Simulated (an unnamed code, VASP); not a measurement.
# Two plane-wave programs on Si

File INCAR:

```
ALGO = Normal ; EDIFF = 1E-6
ENCUT = 520 ; GGA = PE
ISIF = 2 ; ISMEAR = 0
LASPH = T ; LCHARG = F
LREAL = F ; LWAVE = F
NBANDS = 8 ; NELM = 80
PREC = Accurate ; SIGMA = 0.1
```

File KPOINTS:

```
k-points
0
Gamma
  8 8 8
```

Contents of POSCAR:

```
Si
1.0
   -1.4397806500      1.7349789700      2.3714939100
    1.4397806500     -1.7349789700      2.3714939100
    1.4397806500      1.7349789700     -2.3714939100
Si
1
Direct
    0.0000000000      0.0000000000      0.0000000000
```

Input for the unnamed code:

```yaml
crystal:
  lattice:
    - [-1.43978065, 1.73497897, 2.37149391]
    - [1.43978065, -1.73497897, 2.37149391]
    - [1.43978065, 1.73497897, -2.37149391]
  atoms:
    - { symbol: Si, position: [0.0, 0.0, 0.0] }
basis:
  ecutwfc: 420
kpoints:
  mp_grid: { grid: [8, 8, 8] }
hamiltonian:
  xc: pbe
scf:
  occupations: { method: gaussian, width: 0.1 }
  lower_state_search: "off"
output:
  forces: true
  stress: true
  eigenvalues: true
```

Alike in both runs: task single point; functional PBE; k mesh 8 × 8 × 8; occupations gaussian, width 0.1 eV; no spin polarisation.

|  | VASP | unnamed code |
| --- | --- | --- |
| version | VASP 6.6.1 | unnamed code |
| potentials or method | VASP PAW PBE potentials, release 64 (Si) | scalar-relativistic, plane waves, PAW |
| plane-wave cutoff (eV) | 520 | 420 |
| valence electrons in the cell | 4 | 4 |

|  | VASP | unnamed code | unnamed code less VASP |
| --- | --- | --- | --- |
| gap on the k mesh at the Fermi level (eV) | none | none | - |
| pressure (GPa) | -13.9 | -13.9 | 0.00 |
| traceless stress, the component that is largest in VASP (GPa) | -2.36 | -2.36 | -0.003 |

A gap of «none» marks a metal or a gap that the smearing closes. With one functional, cell and mesh, what is left measures potentials, basis and numerics.

Time and hardware:

|  | unnamed code | VASP |
| --- | --- | --- |
| wall time | 2.3 s | not given |
| run on | 1 thread | 1 core |
| processor | Intel Xeon at 2.5 GHz (Skylake/Cascade Lake) | Intel Xeon Platinum 8559C (Emerald Rapids) |
| launch command | `dft run input.yaml --threads 1 --pin off --max-ram 2560MiB --backend cpu --events-out ev --progress --plain --runs-dir out` | `mpirun -np 1 vasp_std > vasp.out` |

Each time is that of a single run on a host shared with other jobs, which can slow it. A time includes anything else that the run computed. The unnamed code was a development build.
